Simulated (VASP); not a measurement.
# SnC30 (a cell with a defect) in VASP: electric field gradients with PBE

Aim: the electric field gradients of SnC30 (a cell with a defect) with PBE.

Everything below comes from runs of VASP 6.6.1. Logs are shortened: lines on timing, memory, paths and dates and some standing lists are left out, and cuts for length are marked.

**1. The cell of the first run**

The cell holds a defect, 31 atoms: a = 6.186 Å, b = 6.186 Å, c = 6.186 Å, α = 109.47°, β = 109.47°, γ = 109.47°.

**2. Electric field gradients, PBE, collinear spin**

File INCAR:

```
ALGO = Normal
EDIFF = 1E-8
ENCUT = 520
GGA = PE
GGA_COMPAT = F
ISIF = 2
ISMEAR = 0
ISPIN = 2
LASPH = T
LCHARG = F
LEFG = T
LORBIT = 11
LREAL = F
LWAVE = F
MAGMOM = 0 0 0 0 0.01 0 0 0.01 0 0 0.01 0.01 0 0.01 0.01 0 0.01 0.15 0.01 0.01 0.15 0.15 0.01 0.01 0.01 0.01 0 0 0.01 0.01 0.01
NBANDS = 92
NELECT = 133.0
NELM = 200
NUPDOWN = 1.0
PREC = Accurate
SIGMA = 0.01
```

File KPOINTS:

```
Automatic mesh
0
Gamma
  1 1 1
  0.25 0.25 0.25
```

File POSCAR:

```
SnC30
1.0
   -3.5716218665      3.5716218665      3.5716218665
    3.5716218665     -3.5716218665      3.5716218665
    3.5716218665      3.5716218665     -3.5716218665
C Sn
30 1
Direct
    0.0000000000      0.0000000000      0.0000000000
    0.0000000000      0.2500000000      0.7500000000
    0.0000000000      0.5000000000      0.5000000000
    0.0000000000      0.7500000000      0.2500000000
    0.2500000000      0.0000000000      0.7500000000
    0.2500000000      0.2500000000      0.5000000000
    0.2500000000      0.7500000000      0.0000000000
    0.5000000000      0.0000000000      0.5000000000
    0.5000000000      0.2500000000      0.2500000000
    0.5000000000      0.5000000000      0.0000000000
    0.5000000000      0.7500000000      0.7500000000
    0.7500000000      0.0000000000      0.2500000000
    0.7500000000      0.2500000000      0.0000000000
    0.7500000000      0.5000000000      0.7500000000
    0.7500000000      0.7500000000      0.5000000000
    0.0000000000      0.0000000000      0.7500000000
    0.0000000000      0.2500000000      0.5000000000
    0.0000000000      0.5000000000      0.2500000000
    0.0000000000      0.7500000000      0.0000000000
    0.2500000000      0.0000000000      0.5000000000
    0.2500000000      0.2500000000      0.2500000000
    0.2500000000      0.5000000000      0.0000000000
    0.2500000000      0.7500000000      0.7500000000
    0.5000000000      0.0000000000      0.2500000000
    0.5000000000      0.2500000000      0.0000000000
    0.5000000000      0.5000000000      0.7500000000
    0.7500000000      0.0000000000      0.0000000000
    0.7500000000      0.2500000000      0.7500000000
    0.7500000000      0.5000000000      0.5000000000
    0.7500000000      0.7500000000      0.2500000000
    0.5000000000      0.7500000000      0.5000000000
```

Potentials or basis: VASP PAW PBE potentials, release 64 (C, Sn_d).

On the command line:

```bash
$ cat potpaw_PBE.64/C/POTCAR potpaw_PBE.64/Sn_d/POTCAR > POTCAR
$ mpirun -np 1 vasp_std > vasp.out
```

OUTCAR:

```text
EDIFF = 1E-8
   ENCUT = 520
   GGA = PE
   ISIF = 2
   ISMEAR = 0
   ISPIN = 2
   LASPH = T
   LORBIT = 11
   LREAL = F
   NELECT = 133.0
   NELM = 200
   NUPDOWN = 1.0
   PREC = Accurate

 ion  position               nearest neighbor table
   1  0.000  0.000  0.000-  16 1.55  19 1.55  21 1.55  27 1.55
   2  0.000  0.250  0.750-  16 1.55  17 1.55  22 1.55  28 1.55
   3  0.000  0.500  0.500-  17 1.55  18 1.55  23 1.55  29 1.55
   4  0.000  0.750  0.250-  18 1.55  19 1.55  20 1.55  30 1.55
   5  0.250  0.000  0.750-  16 1.55  20 1.55  23 1.55  25 1.55
   6  0.250  0.250  0.500-  17 1.55  20 1.55  21 1.55  26 1.55
   7  0.250  0.750  0.000-  19 1.55  22 1.55  23 1.55  24 1.55
   8  0.500  0.000  0.500-  20 1.55  24 1.55  28 1.55  31 1.55
   9  0.500  0.250  0.250-  21 1.55  24 1.55  25 1.55  29 1.55
  10  0.500  0.500  0.000-  22 1.55  25 1.55  26 1.55  30 1.55
  11  0.500  0.750  0.750-  23 1.55  26 1.55  27 1.55  31 1.55
  12  0.750  0.000  0.250-  17 1.55  24 1.55  27 1.55  30 1.55
  13  0.750  0.250  0.000-  18 1.55  25 1.55  27 1.55  28 1.55
  14  0.750  0.500  0.750-  19 1.55  26 1.55  28 1.55  29 1.55
  15  0.750  0.750  0.500-  16 1.55  29 1.55  30 1.55  31 1.55
  16  0.000  0.000  0.750-   1 1.55   2 1.55   5 1.55  15 1.55  31 2.53
  17  0.000  0.250  0.500-   2 1.55   3 1.55   6 1.55  12 1.55
  18  0.000  0.500  0.250-   3 1.55   4 1.55  13 1.55  31 2.53
  19  0.000  0.750  0.000-   1 1.55   4 1.55   7 1.55  14 1.55
  20  0.250  0.000  0.500-   4 1.55   5 1.55   6 1.55   8 1.55  31 2.53
  21  0.250  0.250  0.250-   1 1.55   6 1.55   9 1.55  31 2.53
  22  0.250  0.500  0.000-   2 1.55   7 1.55  10 1.55  31 2.53
  23  0.250  0.750  0.750-   3 1.55   5 1.55   7 1.55  11 1.55  31 2.53
  24  0.500  0.000  0.250-   7 1.55   8 1.55   9 1.55  12 1.55  31 2.53
  25  0.500  0.250  0.000-   5 1.55   9 1.55  10 1.55  13 1.55
  26  0.500  0.500  0.750-   6 1.55  10 1.55  11 1.55  14 1.55  31 2.53
  27  0.750  0.000  0.000-   1 1.55  11 1.55  12 1.55  13 1.55  31 2.53
  28  0.750  0.250  0.750-   2 1.55   8 1.55  13 1.55  14 1.55  31 2.53
  29  0.750  0.500  0.500-   3 1.55   9 1.55  14 1.55  15 1.55  31 2.53
  30  0.750  0.750  0.250-   4 1.55  10 1.55  12 1.55  15 1.55  31 2.53
  31  0.500  0.750  0.500-   8 1.55  11 1.55  15 1.55  16 2.53  20 2.53  23 2.53  24 2.53  26 2.53
                            27 2.53  28 2.53  29 2.53  30 2.53  22 2.53  21 2.53  18 2.53

  LATTYP: Found a body centered cubic cell.
 ALAT       =     7.1432437330

  Lattice vectors:

 A1 = (  -3.5716218665,   3.5716218665,   3.5716218665)
 A2 = (   3.5716218665,  -3.5716218665,   3.5716218665)
 A3 = (   3.5716218665,   3.5716218665,  -3.5716218665)

Analysis of symmetry for initial positions (statically):
=====================================================================
 Subroutine PRICEL returns:
 Original cell was already a primitive cell.

 Routine SETGRP: Setting up the symmetry group for a
 body centered cubic supercell.

 Subroutine GETGRP returns: Found  6 space group operations
 (whereof  2 operations were pure point group operations)
 out of a pool of 48 trial point group operations.

The static configuration has the point symmetry C_1h.
 The point group associated with its full space group is C_3v.

Analysis of symmetry for dynamics (positions and initial velocities):
=====================================================================
 Subroutine PRICEL returns:
 Original cell was already a primitive cell.

 Routine SETGRP: Setting up the symmetry group for a
 body centered cubic supercell.

 Subroutine GETGRP returns: Found  6 space group operations
 (whereof  2 operations were pure point group operations)
 out of a pool of 48 trial point group operations.

The dynamic configuration has the point symmetry C_1h.
 The point group associated with its full space group is C_3v.

Analysis of structural, dynamic, and magnetic symmetry:
=====================================================================
 Subroutine PRICEL returns:
 Original cell was already a primitive cell.

 Routine SETGRP: Setting up the symmetry group for a
 body centered cubic supercell.

 Subroutine GETGRP returns: Found  6 space group operations
 (whereof  2 operations were pure point group operations)
 out of a pool of 48 trial point group operations.

The overall configuration has the point symmetry C_1h.
 The point group associated with its full space group is C_3v.

 Subroutine INISYM returns: Found  6 space group operations
 (whereof  2 operations are pure point group operations),
 and found     1 'primitive' translations

----------------------------------------------------------------------------------------

                                     Primitive cell
[... 168 lines left out ...]
  ext. energy  EPLUGINS =         0.00000000
  ---------------------------------------------------
  free energy    TOTEN  =      -258.43085343 eV

  energy without entropy =     -258.42521154  energy(sigma->0) =     -258.42803249

 E-fermi :   9.5930     XC(G=0): -13.2890

 val. band max:       11.3487769864   @ k =   0.2500   0.2500   0.2500
 cond. band min:      11.3487774359   @ k =   0.2500   0.2500   0.2500
 fundamental gap:      0.0000004495
 Fermi energy:        11.3487772111

 spin component 1

 k-point     1 :       0.2500    0.2500    0.2500
  band No.  band energies     occupation
      1     -13.4998      1.00000
      2     -13.4998      1.00000
      3     -12.4888      1.00000
      4     -12.1622      1.00000
      5     -12.1622      1.00000
      6      -9.4915      1.00000
[... 70 lines left out ...]
     77      16.8417      0.00000
     78      16.9361      0.00000
 Fermi energy:         9.5929841647

 spin component 2

 k-point     1 :       0.2500    0.2500    0.2500
  band No.  band energies     occupation
      1     -13.4834      1.00000
      2     -13.4834      1.00000
      3     -12.4834      1.00000
      4     -12.1596      1.00000
      5     -12.1596      1.00000
      6      -9.4807      1.00000
[... 70 lines left out ...]
     77      16.8684      0.00000
     78      16.9817      0.00000
 [bands above 78 left out]

------------------------ aborting loop because EDIFF is reached ----------------------------------------

  FORCE on cell =-STRESS in cart. coord.  units (eV):
  Direction    XX          YY          ZZ          XY          YZ          ZX
  --------------------------------------------------------------------------------------
  -------------------------------------------------------------------------------------
  Total       42.4796496     42.4796496     42.4796496    -21.3917682    -21.3917682    -21.3917682
  in kB      373.4522644    373.4522644    373.4522644   -188.0619154   -188.0619154   -188.0619154
  external PRESSURE =     373.4522644 kB  Pullay stress =       0.0000000 kB

 VOLUME and BASIS-vectors are now :
 -----------------------------------------------------------------------------
  energy-cutoff  :      520.00
  volume of cell :      182.25
      direct lattice vectors                 reciprocal lattice vectors
    -3.571621867  3.571621867  3.571621867     0.000000000  0.139992423  0.139992423
     3.571621867 -3.571621867  3.571621867     0.139992423  0.000000000  0.139992423
     3.571621867  3.571621867 -3.571621867     0.139992423  0.139992423  0.000000000

 POSITION                                       TOTAL-FORCE (eV/Angst)
 -----------------------------------------------------------------------------------
      0.00000      0.00000      0.00000         0.918375     -0.261251      0.918375
      3.57162      1.78581     -1.78581         0.918375      0.918375     -0.261251
      3.57162      0.00000      0.00000        -0.669072      0.519351      0.500203
      3.57162     -1.78581      1.78581        -0.669072      0.500203      0.519351
      1.78581      3.57162     -1.78581         0.212562      0.086041      0.086041
      1.78581      1.78581      0.00000         0.519351     -0.669072      0.500203
[... 23 lines left out ...]
      0.89291      0.89291      4.46453        -0.664651      0.310217      0.318153
      2.67872      0.89291      2.67872       -17.320124    -17.320124    -17.320124
 -----------------------------------------------------------------------------------
    total drift:                                0.000016      0.000016      0.000017

  FREE ENERGIE OF THE ION-ELECTRON SYSTEM (eV)
  ---------------------------------------------------
  free  energy   TOTEN  =      -258.4308534348 eV

  energy  without entropy=     -258.4252115390  energy(sigma->0) =     -258.42803249

 Electric field gradients (V/A^2)
---------------------------------------------------------------------
 ion       V_xx      V_yy      V_zz      V_xy      V_xz      V_yz
---------------------------------------------------------------------
   1       0.982    -1.963     0.982     0.103     2.716     0.103
   2       0.982     0.982    -1.963     2.716     0.103     0.103
   3       2.066    -2.814     0.748    -0.204    -3.936     0.621
   4       2.066     0.748    -2.814    -3.936    -0.204     0.621
   5      -3.659     1.830     1.830    -0.303    -0.303    -0.340
   6      -2.814     2.066     0.748    -0.204     0.621    -3.936
[... 23 lines left out ...]
  30       2.852    -0.570    -2.283    -2.363    -5.374     0.020
  31       0.000    -0.000    -0.000   618.606   618.606   618.606
---------------------------------------------------------------------

 Electric field gradients after diagonalization (V/A^2)
 (convention: |V_zz| > |V_xx| > |V_yy|)
----------------------------------------------------------------------
 ion       V_xx      V_yy      V_zz     asymmetry (V_yy - V_xx)/ V_zz
----------------------------------------------------------------------
   1      -1.967    -1.735     3.702       0.063
   2      -1.967    -1.735     3.702       0.063
   3      -3.084    -2.351     5.435       0.135
   4      -3.084    -2.351     5.435       0.135
   5       2.170     1.525    -3.695       0.174
   6      -3.084    -2.351     5.435       0.135
[... 23 lines left out ...]
  30      -5.976    -0.822     6.798       0.758
  31    -618.606  -618.606  1237.211       0.000
----------------------------------------------------------------------

           NMR quadrupolar parameters

 Cq : quadrupolar parameter    Cq=e*Q*V_zz/h
 eta: asymmetry parameters     (V_yy - V_xx)/ V_zz
 Q  : nuclear electric quadrupole moment in mb (millibarn)
----------------------------------------------------------------------
 ion       Cq(MHz)       eta       Q (mb)
----------------------------------------------------------------------
   1       0.009       0.063       1.000
   2       0.009       0.063       1.000
   3       0.013       0.135       1.000
   4       0.013       0.135       1.000
   5      -0.009       0.174       1.000
   6       0.013       0.135       1.000
[... 23 lines left out ...]
  30       0.016       0.758       1.000
  31       2.992       0.000       1.000
----------------------------------------------------------------------

 total charge

# of ion       s       p       d       tot
------------------------------------------
    1        0.821   1.732   0.000   2.553
    2        0.821   1.732   0.000   2.553
    3        0.824   1.730   0.000   2.554
    4        0.824   1.730   0.000   2.554
    5        0.823   1.737   0.000   2.560
    6        0.824   1.730   0.000   2.554
[... 23 lines left out ...]
   30        0.827   1.725   0.000   2.552
   31        1.456   2.968  10.870  15.294
--------------------------------------------------
tot         26.444  55.316  10.870  92.629

 magnetization (x)

# of ion       s       p       d       tot
------------------------------------------
    1       -0.001  -0.004   0.000  -0.005
    2       -0.001  -0.004   0.000  -0.005
    3       -0.001   0.003   0.000   0.002
    4       -0.001   0.003   0.000   0.002
    5        0.000   0.006   0.000   0.006
    6       -0.001   0.003   0.000   0.002
[... 23 lines left out ...]
   30        0.001   0.012   0.000   0.013
   31       -0.001  -0.005   0.033   0.027
--------------------------------------------------
tot          0.081   0.580   0.033   0.694
```

It took 4.6 min on 1 thread of Intel Xeon 8481C, shared host; peak memory 0.4 GiB.

Results:

```yaml
Free_energy: -258.4309 eV
Largest_force: 31.227 eV/Å
Net_moment: 1.00 μB per cell
Site_moments: C -0.01, +0.00, +0.01, +0.17 (each value once); Sn +0.03 μB
Largest_electric_field_gradient_by_atom: C +3.7, +5.4, -3.7, -27.0, +10.0, +5.8, +17.4, +6.8 (each value once); Sn +1237.2 V/Å²
Valence_electrons_inside_the_program's_atomic_spheres: C 2.55, 2.56, 2.89, 2.45 (each value once); Sn 15.29
```

Forces on the atoms (eV/Å):
```
C     0.918  -0.261   0.918
C     0.918   0.918  -0.261
C    -0.669   0.519   0.500
C    -0.669   0.500   0.519
C     0.213   0.086   0.086
C     0.519  -0.669   0.500
C     0.519   0.500  -0.669
C    17.380 -19.261  17.380
C     0.500  -0.669   0.519
C     0.500   0.519  -0.669
C    17.380  17.380 -19.261
C     0.086   0.086   0.213
C    -0.261   0.918   0.918
C     0.086   0.213   0.086
C   -19.261  17.380  17.380
C    -0.118   0.353   0.353
C    -0.060  -0.060   0.250
C     1.976  -1.731  -1.731
C    -0.060   0.250  -0.060
C     0.318  -0.665   0.310
C    -1.731   1.976  -1.731
C    -1.731  -1.731   1.976
C     0.318   0.310  -0.665
C     0.310  -0.665   0.318
C     0.250  -0.060  -0.060
C     0.310   0.318  -0.665
C     0.353   0.353  -0.118
C     0.353  -0.118   0.353
C    -0.665   0.318   0.310
C    -0.665   0.310   0.318
Sn  -17.320 -17.320 -17.320
```

Electric field gradients, principal values (V/Å²):
```
 atom     least    middle  greatest (by size)
  1 C    -1.735    -1.967               3.702
  2 C    -1.735    -1.967               3.702
  3 C    -2.351    -3.084               5.435
  4 C    -2.351    -3.084               5.435
  5 C     1.525     2.170              -3.695
  6 C    -2.351    -3.084               5.435
  7 C    -2.351    -3.084               5.435
  8 C    12.920    14.118             -27.037
  9 C    -2.351    -3.084               5.435
 10 C    -2.351    -3.084               5.435
 11 C    12.920    14.118             -27.037
 12 C     1.525     2.170              -3.695
 13 C    -1.735    -1.967               3.702
 14 C     1.525     2.170              -3.695
 15 C    12.920    14.118             -27.037
 16 C    -4.594    -5.426              10.020
 17 C    -1.895    -3.915               5.810
 18 C    -8.173    -9.193              17.367
 19 C    -1.895    -3.915               5.810
 20 C    -0.822    -5.976               6.798
 21 C    -8.173    -9.193              17.367
 22 C    -8.173    -9.193              17.367
 23 C    -0.822    -5.976               6.798
 24 C    -0.822    -5.976               6.798
 25 C    -1.895    -3.915               5.810
 26 C    -0.822    -5.976               6.798
 27 C    -4.594    -5.426              10.020
 28 C    -4.594    -5.426              10.020
 29 C    -0.822    -5.976               6.798
 30 C    -0.822    -5.976               6.798
31 Sn  -618.606  -618.606            1237.211
```

Caveat: the k points lie up to 1.24 Å⁻¹ apart, too coarse for converged energies, forces and pressures; the cell carries a net charge on a neutralising background, which shifts energy and pressure; the cell is charged against a uniform background, so pressure and absolute levels hang on convention; without QUAD_EFG the Cq values of the log hold for a quadrupole moment of 1 mb, not for the nuclei; spin-orbit coupling is left out, which moves the levels of the heavy elements; the total moment is fixed, so each spin has its own Fermi level and the state may be an excited one.
